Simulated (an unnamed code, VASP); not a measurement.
GeMo in VASP and in the unnamed code

```
Ge Mo
1.0
     3.20632    0.00000    0.00000
    -1.60316    2.77675    0.00000
     0.00000    0.00000    3.60617
Ge Mo
1 1
Cartesian
  1.6032 0.9256 1.8031
  0.0000 0.0000 0.0000
```

Alike in both runs: task relaxation of cell and atoms; functional PBE; k mesh 18 × 18 × 16; occupations fermi-dirac, width 0.15 eV; no spin polarisation.

|  | VASP | unnamed code |
| --- | --- | --- |
| version | VASP 6.6.1 | unnamed code |
| potentials or method | VASP PAW PBE potentials, release 64 (Ge_d, Mo_sv) | scalar-relativistic, plane waves, PAW |
| plane-wave cutoff (eV) | 500 | 420 |
| valence electrons in the cell | 28 | 28 |

|  | VASP | unnamed code | unnamed code less VASP |
| --- | --- | --- | --- |
| gap on the k mesh at the Fermi level, each at its own relaxed structure (eV) | none | none | - |
| relaxed volume (Å³/atom) | 16.10 | 16.07 | -0.027 |
| relaxed length of the cell vector where the two differ most in proportion (Å) | 3.613 | 3.611 | -0.0022 |

A gap of «none» marks a metal or a gap that the smearing closes.

Run times:

- unnamed code: 28 s of wall time on 1 thread of an AMD EPYC 9R45 (Zen 5), started by `dft run input.yaml --threads 1 --pin off --max-ram 2560MiB --backend cpu --events-out ev --progress --plain --runs-dir out`.

Each time is that of a single run on a shared host, so it is rough. The unnamed code's time covers its whole relaxation, of 4 steps. The unnamed code was a development build.
